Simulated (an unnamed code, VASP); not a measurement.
## AlCd2 in VASP and in the unnamed code

The input INCAR:

```
SYSTEM = AlCd2
ALGO = Normal ; EDIFF = 1E-6
ENCUT = 520 ; GGA = PE
ISIF = 2 ; ISMEAR = 0
LASPH = .True. ; LCHARG = .False.
LREAL = .False. ; LWAVE = .False.
NBANDS = 36 ; NELM = 80
PREC = Accurate ; SIGMA = 0.1
```

File KPOINTS:

```
k-points
0
Gamma
  4 4 4
  0 0 0
```

POSCAR

```
AlCd2
1.0
    0.0000000000      3.9853497650      3.9853497650
    3.9853497650      0.0000000000      3.9853497650
    3.9853497650      3.9853497650      0.0000000000
Al Cd
2 4
Direct
    0.0000000000      0.0000000000      0.0000000000
    0.2500000000      0.2500000000      0.2500000000
    0.6250000000      0.6250000000      0.6250000000
    0.1250000000      0.6250000000      0.6250000000
    0.6250000000      0.6250000000      0.1250000000
    0.6250000000      0.1250000000      0.6250000000
```

Input for the unnamed code:

```yaml
crystal:
  lattice:
    - [0.0, 3.985349765, 3.985349765]
    - [3.985349765, 0.0, 3.985349765]
    - [3.985349765, 3.985349765, 0.0]
  atoms:
    - { symbol: Al, position: [0.0, 0.0, 0.0] }
    - { symbol: Al, position: [0.25, 0.25, 0.25] }
    - { symbol: Cd, position: [0.625, 0.625, 0.625] }
    - { symbol: Cd, position: [0.125, 0.625, 0.625] }
    - { symbol: Cd, position: [0.625, 0.625, 0.125] }
    - { symbol: Cd, position: [0.625, 0.125, 0.625] }
basis:
  ecutwfc: 420
kpoints:
  mp_grid: { grid: [4, 4, 4] }
hamiltonian:
  xc: pbe
scf:
  occupations: { method: gaussian, width: 0.1 }
  lower_state_search: "off"
output:
  forces: true
  stress: true
  eigenvalues: true
```

Alike in both runs: task single point; functional PBE; k mesh 4 × 4 × 4; occupations gaussian, width 0.1 eV; no spin polarisation.

```csv
,VASP,unnamed code
version,VASP 6.6.1,unnamed code
potentials or method,"VASP PAW PBE potentials, release 64 (Al, Cd)","scalar-relativistic, plane waves, PAW"
plane-wave cutoff (eV),520,420
valence electrons in the cell,54,86
```

The unnamed code gave:

```
gap on the k mesh at the Fermi level (eV) : none
pressure (GPa)                            : 4.6
```

Task: Which values does VASP return?

Result: gap on the k mesh at the Fermi level (eV): none; pressure (GPa): 4.9.

A gap of «none» marks a metal or a gap that the smearing closes. VASP's potentials hold 54 valence electrons a cell and the unnamed code's 86, so a difference there can come from the potentials and not from the codes.

Time and hardware:

- unnamed code: 4 s of wall time on 1 thread of an AMD EPYC 7R43 (Zen 3), started by `dft run input.yaml --threads 1 --pin off --max-ram 2560MiB --backend cpu --events-out ev --progress --plain --runs-dir out`.

Each time is that of a single run on a shared host, so it is rough. A run may also have computed things that aren't shown. The unnamed code was a development build.
